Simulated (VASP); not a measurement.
Wanted: the native input for a VASP 6.6.1 run.

```
Task                   : single point
Functional             : PBEsol
Potentials or basis    : VASP PAW PBE potentials, release 64 (C, O, H)
Cutoff                 : 520 eV
k mesh                 : 2 × 2 × 1
Occupations            : gaussian, width 0.02 eV
Spin                   : collinear spin, ferromagnetic start
Starting moments       : [0.0, 0.0, 0.0, 0.0, 0.0, 0.0, 0.0, 0.0, 0.0, 0.0, 0.0, 0.0, 0.0, 0.0, 0.0, 0.0, 0.0, 0.0, 1.0, 0.0] μB
Dipole correction      : no
Further INCAR settings : LREAL = Auto; ALGO = Normal; EDIFF = 1e-06; NBANDS = 60
```

The structure of HC18O lies in POSCAR:

```
HC18O
1.0
    7.3980000000      0.0000000000      0.0000000000
   -3.6990000000      6.4068560000      0.0000000000
    0.0000000000      0.0000000000     11.0000000000
C O H
18 1 1
Direct
    0.0054425457      0.0053484338      0.0852872697
    0.2244606321      0.1122076516      0.0794052798
    0.0049215924      0.3339770760      0.0776297843
    0.2234578823      0.4413043470      0.0829076277
    0.0060427490      0.6660377868      0.0852980678
    0.2231835627      0.7789693106      0.0857136429
    0.3361677222      0.0005737889      0.0825331188
    0.5584785571      0.1114596261      0.0816381041
    0.3346165579      0.3339697968      0.0776863612
    0.5585933426      0.4456669414      0.0803745838
    0.3362186961      0.6668068751      0.1163714654
    0.5613255858      0.7790452257      0.0855994563
    0.6699385776      0.0006286131      0.0824838316
    0.8933063921      0.1122382101      0.0793775220
    0.6704460788      0.3353421198      0.0809242150
    0.8926251118      0.4456631557      0.0804279966
    0.6655346565      0.6660626733      0.0852897108
    0.8920735926      0.7786320760      0.1102456263
    0.3478573850      0.6895853464      0.2413949761
   -0.1083949503      0.7779623360      0.2130477096
```

These files were run (other wordings do the same):

INCAR

```
SYSTEM = HC18O
ALGO = Normal ; EDIFF = 1E-6
ENCUT = 520 ; GGA = PS
ISIF = 2 ; ISMEAR = 0
ISPIN = 2 ; LASPH = .TRUE.
LCHARG = .FALSE. ; LORBIT = 11
LREAL = Auto ; LWAVE = .FALSE.
MAGMOM = 0 0 0 0 0 0 0 0 0 0 0 0 0 0 0 0 0 0 1 0 ; NBANDS = 60
NELM = 150 ; PREC = Accurate
SIGMA = 0.02
```

KPOINTS

```
k-points
0
G
  2 2 1
  0 0 0
```

Potentials or basis: VASP PAW PBE potentials, release 64 (C, O, H).

Run with:

```console
$ cat potpaw_PBE.64/C/POTCAR potpaw_PBE.64/O/POTCAR potpaw_PBE.64/H/POTCAR > POTCAR
$ mpirun -np 1 vasp_std > vasp.out
```

It gave:

| Item | Value |
| --- | --- |
| Largest force | 0.244 eV/Å |
| Net moment | 0.50 μB per cell |
| Site moments | C +0.00, +0.01, -0.01, +0.06, +0.04 (each value once); O +0.07; H +0.00 μB |
| Valence electrons inside the program's atomic spheres | C 2.63, 2.65, 2.64, 2.62, 2.59, 2.66 (each value once); O 4.96; H 0.62 |

Caveat: the k points lie up to 0.49 Å⁻¹ apart; there is no dipole correction, which matters where the two faces differ; the PAW data sets were made with another functional, which shifts forces and pressure a little.

It took 18 min on 1 thread of Oxide Virtual Turin-like Processor, with other jobs on the host, peak memory 0.77 GiB.
